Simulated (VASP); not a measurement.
Here is a VASP 6.6.1 calculation.

The input INCAR:

```
PREC     = Accurate       # precision mode
ENCUT    = 400            # plane-wave cutoff, eV
EDIFF    = 1E-6           # SCF threshold, eV
ISMEAR   = 0              # smearing method
SIGMA    = 0.05           # smearing width, eV
LREAL    = False          # projectors in reciprocal space
LASPH    = True           # aspherical terms in the spheres
NELM     = 120            # most SCF steps
ALGO     = Normal         # electronic algorithm
ISIF     = 2              # what is computed and relaxed
LWAVE    = False          # write WAVECAR
LCHARG   = False          # write CHGCAR
LDIPOL   = True         
IDIPOL   = 3            
DIPOL    = 0.5 0.5 0.500
GGA      = PE             # functional
IVDW     = 12             # dispersion correction
NBANDS   = 18             # bands
GGA_COMPAT= False        
NELMDL   = -8
```

KPOINTS

```
Automatic mesh
0
Gamma
  12 12 1
```

File POSCAR:

```
HfS2
1.0
    3.6203487725      0.0000000000      0.0000000000
   -1.8101743863      3.1353140076      0.0000000000
    0.0000000000      0.0000000000     20.8588061882
S Hf
2 1
Direct
    0.6666666667      0.3333333333      0.4302459268
    0.3333333333      0.6666666667      0.5697540659
    0.0000000000      0.0000000000      0.5000000073
```

Potentials or basis: VASP PAW PBE potentials, release 64 (S, Hf_pv).

Launch:

```bash
$ cat potpaw_PBE.64/S/POTCAR potpaw_PBE.64/Hf_pv/POTCAR > POTCAR
$ mpirun -np 1 vasp_std > vasp.out
```

**Question.** What does it give for the dispersion energy per atom?

**Answer.** -0.228 eV.

**Question.** What does it give for the band gap on the k mesh?

**Answer.** 1.23 eV (least direct gap 2.08 eV).

**Question.** Estimate the largest force.

**Answer.** 0.069 eV/Å.

Forces in eV/Å, atoms in the order of the input:
```
S    0.000  0.000  0.069
S    0.000  0.000 -0.069
Hf   0.000  0.000  0.000
```

Caveat: spin-orbit coupling is left out, which moves the levels of the heavy elements.

The PBE+D3(BJ) single point behind this (3 atoms in its input) took 68 s of wall time on one MPI rank of Intel Xeon (Emerald Rapids). The host was shared, so the time is rough.
